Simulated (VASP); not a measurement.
# Mg3CdSe2O2 (P3m1) in VASP: a series of runs

The runs below take Mg3CdSe2O2 through relaxation of cell and atoms, single point, with PBE.

Program: VASP 6.6.1. These are calculated values, not measurements. Logs are shortened: lines on timing, memory, paths and dates and some standing lists are left out, and cuts for length are marked.

## 1. The cell of the first run

The structure is trigonal, space group P3m1 (No. 156). The conventional cell has a = 3.359 Å, b = 3.359 Å, c = 14.932 Å, α = 90.00°, β = 90.00°, γ = 120.00°. Within 3.1 Å of Mg (site symmetry 3m) lie 3 O at 2.38 Å and 3 Se at 3.10 Å. Mg (site symmetry 3m) has 3 O at 2.36 Å and 3 Se at 3.09 Å within 3.1 Å. Mg (site symmetry 3m) has 3 O at 2.36 Å and 3 Se at 3.10 Å within 3.1 Å. Cd (site symmetry 3m) has 3 O at 2.28 Å and 3 Se at 3.12 Å and 3 Mg at 3.23 Å and 6 Cd at 3.36 Å within 3.4 Å. Within 4.3 Å of Se (site symmetry 3m) lie 6 Mg at 3.09 to 3.10 Å and 6 Se at 3.36 Å and 6 O at 4.21 to 4.26 Å. Se (site symmetry 3m) has 3 Mg at 3.10 Å and 3 Cd at 3.12 Å and 6 Se at 3.36 Å and 6 O at 4.13 to 4.23 Å within 4.3 Å. O (site symmetry 3m) has 3 Cd at 2.28 Å and 3 Mg at 2.38 Å within 3.0 Å. Within 3.1 Å of O (site symmetry 3m) lie 6 Mg at 2.36 Å.

The cell was generated, and may not be a known phase.

## 2. Relaxation of cell and atoms, PBE

The input, INCAR:

```
SYSTEM = Mg3CdSe2O2
PREC = Accurate ; ENCUT = 600
EDIFF = 1E-7 ; ISMEAR = 0
SIGMA = 0.15 ; LREAL = .FALSE.
LASPH = .TRUE. ; NELM = 120
ALGO = Normal ; ISIF = 3
LWAVE = .FALSE. ; LCHARG = .FALSE.
GGA = PE ; IBRION = 2
NSW = 36 ; EDIFFG = -0.08
GGA_COMPAT = .FALSE. ; NELMIN = 4
```

The input, KPOINTS:

```
regular mesh
0
G
  4 4 1
  0 0 0
```

The input, POSCAR:

```
Mg3CdSe2O2
1.0
    3.3591740200      0.0000000000      0.0000000000
   -1.6795870100      2.9091300400      0.0000000000
    0.0000000000      0.0000000000     14.9323409100
Mg Cd Se O
3 1 2 2
Direct
    0.6666666700      0.3333333300      0.5878909800
    0.6666666700      0.3333333300      0.9105119700
    0.0000000000      0.0000000000      0.0896600000
    0.0000000000      0.0000000000      0.4148100000
    0.0000000000      0.0000000000      0.7497509700
    0.6666666700      0.3333333300      0.2515630100
    0.3333333300      0.6666666700      0.4956620000
    0.3333333300      0.6666666700      0.0001520000
```

Potentials or basis: VASP PAW PBE potentials, release 64 (Mg, Cd, Se, O).

On the command line:

```bash
$ cat potpaw_PBE.64/Mg/POTCAR potpaw_PBE.64/Cd/POTCAR potpaw_PBE.64/Se/POTCAR potpaw_PBE.64/O/POTCAR > POTCAR
$ mpirun -np 1 vasp_std > vasp.out
```

OUTCAR:

```text
SYSTEM = Mg3CdSe2O2
   PREC = Accurate
   ENCUT = 600
   EDIFF = 1E-7
   ISMEAR = 0
   LREAL = .FALSE.
   LASPH = .TRUE.
   NELM = 120
   ISIF = 3
   GGA = PE
   IBRION = 2
   NSW = 36
   EDIFFG = -0.08
   NELMIN = 4

 ion  position               nearest neighbor table
   1  0.667  0.333  0.588-   7 2.38   7 2.38   7 2.38   5 3.10   5 3.10   5 3.10   4 3.23   4 3.23
                             4 3.23
   2  0.667  0.333  0.911-   8 2.36   8 2.36   8 2.36   5 3.09   5 3.09   5 3.09   3 3.30   3 3.30
                             3 3.30
   3  0.000  0.000  0.090-   8 2.36   8 2.36   8 2.36   6 3.10   6 3.10   6 3.10   2 3.30   2 3.30
                             2 3.30
   4  0.000  0.000  0.415-   7 2.28   7 2.28   7 2.28   6 3.12   6 3.12   6 3.12   1 3.23   1 3.23
                             1 3.23
   5  0.000  0.000  0.750-   2 3.09   2 3.09   2 3.09   1 3.10   1 3.10   1 3.10
   6  0.667  0.333  0.252-   3 3.10   3 3.10   3 3.10   4 3.12   4 3.12   4 3.12
   7  0.333  0.667  0.496-   4 2.28   4 2.28   4 2.28   1 2.38   1 2.38   1 2.38
   8  0.333  0.667  0.000-   3 2.36   3 2.36   3 2.36   2 2.36   2 2.36   2 2.36

  LATTYP: Found a hexagonal cell.
 ALAT       =     3.3591740200
 C/A-ratio  =     4.4452418425

  Lattice vectors:

 A1 = (   3.3591740200,   0.0000000000,   0.0000000000)
 A2 = (  -1.6795870100,   2.9091300400,   0.0000000000)
 A3 = (   0.0000000000,   0.0000000000,  14.9323409100)

Analysis of symmetry for initial positions (statically):
=====================================================================
 Subroutine PRICEL returns:
 Original cell was already a primitive cell.

 Routine SETGRP: Setting up the symmetry group for a
 hexagonal supercell.

 Subroutine GETGRP returns: Found  6 space group operations
 (whereof  6 operations were pure point group operations)
 out of a pool of 24 trial point group operations.

The static configuration has the point symmetry C_3v.

Analysis of symmetry for dynamics (positions and initial velocities):
=====================================================================
 Subroutine PRICEL returns:
 Original cell was already a primitive cell.

 Routine SETGRP: Setting up the symmetry group for a
 hexagonal supercell.

 Subroutine GETGRP returns: Found  6 space group operations
 (whereof  6 operations were pure point group operations)
 out of a pool of 24 trial point group operations.

The dynamic configuration has the point symmetry C_3v.

 Subroutine INISYM returns: Found  6 space group operations
 (whereof  6 operations are pure point group operations),
 and found     1 'primitive' translations

----------------------------------------------------------------------------------------

                                     Primitive cell

  volume of cell :     145.9229

  direct lattice vectors                    reciprocal lattice vectors
     3.359174020  0.000000000  0.000000000     0.297692229  0.171872688  0.000000000
    -1.679587010  2.909130040  0.000000000     0.000000000  0.343745376  0.000000000
     0.000000000  0.000000000 14.932340910     0.000000000  0.000000000  0.066968736

  length of vectors
     3.359174020  3.359174023 14.932340910     0.343745376  0.343745376  0.066968736

  position of ions in fractional coordinates (direct lattice)
     0.666666670  0.333333330  0.587890980
     0.666666670  0.333333330  0.910511970
     0.000000000  0.000000000  0.089660000
     0.000000000  0.000000000  0.414810000
     0.000000000  0.000000000  0.749750970
     0.666666670  0.333333330  0.251563010
     0.333333330  0.666666670  0.495662000
     0.333333330  0.666666670  0.000152000

  ion indices of the primitive-cell ions
   primitive index   ion index
                 1           1
                 2           2
                 3           3
                 4           4
                 5           5
                 6           6
                 7           7
                 8           8

----------------------------------------------------------------------------------------

 KPOINTS: regular mesh

Automatic generation of k-mesh.
 Grid dimensions read from file:
 generate k-points for:    4    4    1

 Generating k-lattice:

  Cartesian coordinates                     Fractional coordinates (reciprocal lattice)
     0.074423057  0.042968172  0.000000000     0.250000000  0.000000000  0.000000000
     0.000000000  0.085936344  0.000000000     0.000000000  0.250000000  0.000000000
     0.000000000  0.000000000  0.066968736     0.000000000  0.000000000  1.000000000

  Length of vectors
     0.085936344  0.085936344  0.066968736

  Shift w.r.t. Gamma in fractional coordinates (k-lattice)
     0.000000000  0.000000000  0.000000000

 Subroutine IBZKPT returns following result:
 ===========================================

 Found      4 irreducible k-points:

 Following reciprocal coordinates:
            Coordinates               Weight
  0.000000  0.000000  0.000000      1.000000
  0.250000  0.000000  0.000000      6.000000
  0.500000  0.000000  0.000000      3.000000
  0.250000  0.250000  0.000000      6.000000
   k-points           NKPTS =      4   k-points in BZ     NKDIM =      4   number of bands    NBANDS=     26
   number of dos      NEDOS =    301   number of ions     NIONS =      8
   total plane-waves  NPLWV =  94080
   dimension x,y,z NGX =    28 NGY =   28 NGZ =  120
   dimension x,y,z NGXF=    56 NGYF=   56 NGZF=  240
   ions per type =               3   1   2   2
   NGX,Y,Z   is equivalent  to a cutoff of  13.86, 13.86, 13.36 a.u.
   NGXF,Y,Z  is equivalent  to a cutoff of  27.71, 27.71, 26.72 a.u.
 SYSTEM =  Mg3CdSe2O2
   PREC   = accura    normal or accurate (medium, high low for compatibility)
   ISTART =      0    job   : 0-new  1-cont  2-samecut
   ICHARG =      2    charge: 1-file 2-atom 10-const
   ISPIN  =      1    spin polarized calculation?
   LNONCOLLINEAR =      F non collinear calculations
   LSORBIT =      F    spin-orbit coupling
   LASPH  =      T    aspherical Exc in radial PAW
   ENCUT  =  600.0 eV  44.10 Ry    6.64 a.u.   6.71  6.71 29.82*2*pi/ulx,y,z
   NELM   =    120;   NELMIN=  4; NELMDL= -5     # of ELM steps
   EDIFF  = 0.1E-06   stopping-criterion for ELM
   LREAL  =      F    real-space projection
   EDIFFG = -.8E-01   stopping-criterion for IOM
   NSW    =     36    number of steps for IOM
   IBRION =      2    ionic relax: 0-MD 1-quasi-New 2-CG
   NFREE  =      1    steps in history (QN), initial steepest desc. (CG)
   ISIF   =      3    stress and relaxation
   ISYM   =      2    0-nonsym 1-usesym 2-fastsym
   POTIM  = 0.5000    time-step for ionic-motion
   TEBEG  =    0.0;   TEEND  =   0.0 temperature during run
   PSTRESS=    0.0 pullay stress
   NELECT =      42.0000    total number of electrons
   NUPDOWN=      -1.0000    fix difference up-down
   EMIN   =  10.00;   EMAX   =-10.00  energy-range for DOS
   EFERMI =   0.00;   METHOD = LEGACY
   ISMEAR =     0;   SIGMA  =   0.15  broadening in eV -4-tet -1-fermi 0-gaus
   EFERMI_NEDOS =   21; number of points for ismear=-14 and -15
   IALGO  =     38    algorithm
   IMIX   =      4    mixing-type and parameters
     AMIX     =   0.40;   BMIX     =  1.00
     AMIX_MAG =   1.60;   BMIX_MAG =  1.00
  volume/ion in A,a.u.               =      18.24       123.09
  Fermi-wavevector in a.u.,A,eV,Ry     =   1.080895  2.042595 15.896142  1.168334
  Thomas-Fermi vector in A             =   2.216897
   LORBIT       =      0    0 simple, 1 ext, 2 COOP (PROOUT), +10 PAW based schemes
   GGA     = PE    functional components
   LHFCALC =     F    Hartree Fock is set to
   AEXX    =    0.0000 exact exchange contribution
   IVDW    =     0    specifies the selected vdW correction
   LEPSILON=     F    determine dielectric tensor
   LRPA    =     F    only Hartree local field effects (RPA)
 conjugate gradient relaxation of ions
 non-spin polarized calculation
 Gauss-broadening in eV      SIGMA  =   0.15
  energy-cutoff  :      600.00
  volume of cell :      145.92
 maximum number of plane-waves:      4907
 NGX is ok and might be reduce to    28

--------------------------------------- Ionic step        1  -------------------------------------------

 number of electron      41.9999996 magnetization

 Free energy of the ion-electron system (eV)
  ---------------------------------------------------
  ext. energy  EPLUGINS =         0.00000000
  ---------------------------------------------------
  free energy    TOTEN  =       -30.19458442 eV

  energy without entropy =      -30.11132110  energy(sigma->0) =      -30.15295276

 E-fermi :   4.1773     XC(G=0):  -9.6402

 val. band max:        4.1745327552   @ k =   0.0000   0.0000   0.0000
 cond. band min:       4.1894717024   @ k =   0.2500   0.0000   0.0000
 fundamental gap:      0.0149389472
 Fermi energy:         4.1773256360

 k-point     1 :       0.0000    0.0000    0.0000
  band No.  band energies     occupation
      1     -15.4917      2.00000
      2     -15.2451      2.00000
      3      -9.8227      2.00000
      4      -9.7829      2.00000
      5      -5.5035      2.00000
      6      -5.3796      2.00000
[... 224 lines left out ...]
  FREE ENERGIE OF THE ION-ELECTRON SYSTEM (eV)
  ---------------------------------------------------
  free  energy   TOTEN  =       -31.9514274046 eV

  energy  without entropy=      -31.8984274638  energy(sigma->0) =      -31.92492743

 E-fermi :   5.1804     XC(G=0): -10.3147

 val. band max:        4.5168149515   @ k =   0.2500   0.0000   0.0000
 cond. band min:       5.2260130225   @ k =   0.0000   0.0000   0.0000
 fundamental gap:      0.7091980710
 Fermi energy:         5.1804311962

 k-point     1 :       0.0000    0.0000    0.0000
  band No.  band energies     occupation
      1     -14.1247      2.00000
      2     -14.0176      2.00000
      3      -9.6677      2.00000
      4      -8.5167      2.00000
      5      -4.8384      2.00000
      6      -4.7260      2.00000
[... 105 lines left out ...]
     25       8.8827      0.00000
     26       9.2481      0.00000

[... ionic steps 4 to 12 ...]

--------------------------------------- Ionic step       13  -------------------------------------------

 number of electron      41.9999993 magnetization

------------------------ aborting loop because EDIFF is reached ----------------------------------------

  FORCE on cell =-STRESS in cart. coord.  units (eV):
  Direction    XX          YY          ZZ          XY          YZ          ZX
  --------------------------------------------------------------------------------------
  -------------------------------------------------------------------------------------
  Total        0.0695703      0.0695703     -0.0511900      0.0000000     -0.0000000      0.0000000
  in kB        0.8756031      0.8756031     -0.6442716      0.0000000     -0.0000000      0.0000000
  external PRESSURE =       0.3689782 kB  Pullay stress =       0.0000000 kB
[... 69 lines left out ...]
  energy  without entropy=      -32.9790577013  energy(sigma->0) =      -32.98737330

--------------------------------------- Ionic step       15  -------------------------------------------

 number of electron      41.9999994 magnetization

 Free energy of the ion-electron system (eV)
  ---------------------------------------------------
  ext. energy  EPLUGINS =         0.00000000
  ---------------------------------------------------
  free energy    TOTEN  =       -32.99709923 eV

  energy without entropy =      -32.98034471  energy(sigma->0) =      -32.98872197

 E-fermi :   4.4301     XC(G=0): -10.1546

 val. band max:        4.3695783777   @ k =   0.0000   0.0000   0.0000
 cond. band min:       5.2085676064   @ k =   0.5000   0.0000   0.0000
 fundamental gap:      0.8389892287
 Fermi energy:         4.4300601648

 k-point     1 :       0.0000    0.0000    0.0000
  band No.  band energies     occupation
      1     -14.0539      2.00000
      2     -13.9754      2.00000
      3      -9.5609      2.00000
      4      -9.1938      2.00000
      5      -4.7975      2.00000
      6      -4.7100      2.00000
[... 140 lines left out ...]
  FREE ENERGIE OF THE ION-ELECTRON SYSTEM (eV)
  ---------------------------------------------------
  free  energy   TOTEN  =       -32.9970992273 eV

  energy  without entropy=      -32.9803447132  energy(sigma->0) =      -32.98872197

 reached required accuracy - stopping structural energy minimisation
```

Wall time 4.7 min (1 thread of Intel Xeon 8481C, shared host); peak memory 0.33 GiB.

What came out:

* Free energy: -32.9971 eV
* Relaxed volume: 15.91 Å³/atom
* Relaxed cell: a = 3.529 Å, b = 3.529 Å, c = 11.801 Å, α = 90.00°, β = 90.00°, γ = 120.00°
* Space group after relaxing (to 0.1 Å): P3m1 (No. 156)
* Energy gained by relaxing: 350.3 meV/atom
* Ionic steps: 15
* Pressure after relaxing: 0.0 GPa
* Largest force after relaxing: 0.051 eV/Å
* Band gap on the k mesh: zero (filled and empty bands touch)

Forces on the atoms (eV/Å):
```
Mg   0.000  0.000 -0.048
Mg   0.000  0.000 -0.034
Mg   0.000  0.000  0.015
Cd   0.000  0.000  0.045
Se   0.000  0.000  0.031
Se   0.000  0.000 -0.017
O    0.000  0.000  0.051
O    0.000  0.000 -0.044
```

Step by step:
```csv
step,energy change (eV),largest force (eV/Å),pressure (GPa),volume (Å³)
1,0.0000,2.2463,-5.84,145.92
2,-1.2969,2.0731,-0.62,132.03
3,-1.7568,1.5568,4.70,122.90
4,-0.8685,2.2796,25.17,105.03
5,-1.7749,1.5976,7.82,119.12
6,-2.4968,1.2154,4.15,121.79
7,-2.5978,1.0158,2.94,123.30
8,-2.6063,1.0374,3.09,123.04
9,-2.7526,0.6814,-0.35,127.66
10,-2.7643,0.4949,-1.44,129.37
11,-2.7945,0.2160,-0.28,127.73
12,-2.7967,0.1329,0.14,127.16
13,-2.7990,0.0944,0.04,127.30
14,-2.8011,0.0967,-0.24,127.67
15,-2.8025,0.0515,-0.02,127.29
```

Final structure:
```xyz
8
Lattice="3.5292 0.0000 0.0000 -1.7646 3.0564 0.0000 0.0000 0.0000 11.8010" Properties=species:S:1:pos:R:3 pbc="T T T"
Mg    1.7646    1.0188    7.1489
Mg    1.7646    1.0188   10.5596
Mg    0.0000    0.0000    1.0942
Cd    0.0000    0.0000    4.6648
Se    0.0000    0.0000    8.9065
Se    1.7646    1.0188    2.8192
O     0.0000    2.0376    6.1168
O     0.0000    2.0376   11.7947
```

Caveat: the k points lie up to 0.53 Å⁻¹ apart in the final cell; semilocal functionals underestimate gaps, and a narrow one can read as zero; a cell axis changed by over 15 % at a fixed basis, so the end point is rough; the relaxation stopped at a loose force limit of 0.08 eV/Å, so its end isn't a converged minimum.

## 3. Single point, PBE

This run uses another cell than the first one, of 16.28 Å³/atom.

The input, INCAR:

```
SYSTEM = Mg3CdSe2O2
ALGO = Normal
EDIFF = 1E-6
ENCUT = 600
GGA = PE
GGA_COMPAT = .False.
ISIF = 2
ISMEAR = 0
LASPH = .True.
LCHARG = .False.
LREAL = .False.
LWAVE = .False.
NBANDS = 31
NELM = 120
PREC = Accurate
SIGMA = 0.15
```

The input, KPOINTS:

```
k-points
0
Gamma
  4 4 1
  0 0 0
```

The input, POSCAR:

```
Mg3CdSe2O2
1.0
    3.4857720081      0.0000000000      0.0000000000
   -1.7428860041      3.0187671108      0.0000000000
    0.0000000000      0.0000000000     12.3802262375
Mg Cd Se O
3 1 2 2
Direct
    0.6666666667      0.3333333333      0.6497303633
    0.6666666667      0.3333333333      0.8634357672
    0.0000000000      0.0000000000      0.1402860905
    0.0000000000      0.0000000000      0.3600469267
    0.3333333333      0.6666666667      0.5093134790
    0.3333333333      0.6666666667     -0.0031679396
    0.0000000000      0.0000000000      0.7497410583
    0.6666666667      0.3333333333      0.2306151847
```

Potentials or basis: VASP PAW PBE potentials, release 64 (Mg, Cd, Se, O).

On the command line:

```bash
$ cat potpaw_PBE.64/Mg/POTCAR potpaw_PBE.64/Cd/POTCAR potpaw_PBE.64/Se/POTCAR potpaw_PBE.64/O/POTCAR > POTCAR
$ mpirun -np 1 vasp_std > vasp.out
```

Run time: 36 s. Hardware: 1 thread of Intel Xeon 8481C, shared host; peak memory 0.27 GiB.

It converged, with:

| Item | Value |
| --- | --- |
| Free energy | -32.0778 eV |
| Pressure | -0.1 GPa |
| Largest force | 0.084 eV/Å |
| Band gap on the k mesh | zero (filled and empty bands touch) |

Forces in eV/Å, atoms in the order of the input:
```
Mg   0.000  0.000 -0.024
Mg   0.000  0.000  0.046
Mg   0.000  0.000 -0.011
Cd   0.000  0.000 -0.032
Se   0.000  0.000  0.084
Se   0.000  0.000 -0.010
O    0.000  0.000 -0.005
O    0.000  0.000 -0.050
```

Stress tensor (GPa, compression positive):
```
-0.05  0.00  0.00
 0.00 -0.05  0.00
 0.00  0.00 -0.19
```

Levels at points of the mesh, in eV from the Fermi level:
| k point | band 19 | band 20 | band 21 | band 22 | band 23 | band 24 |
| --- | --- | --- | --- | --- | --- | --- |
| (0.00, 0.00, 0.00) | -0.08 | -0.08 | -0.06 | -0.06 | 1.31 | 3.35 |
| (0.50, 0.00, 0.00) | -2.52 | -1.44 | -1.29 | 0.58 | 1.98 | 3.30 |

Caveat: the k points lie up to 0.52 Å⁻¹ apart; semilocal functionals underestimate gaps, and a narrow one can read as zero.

The gap in the log of VASP goes by the Fermi energy; the results here count the filled bands.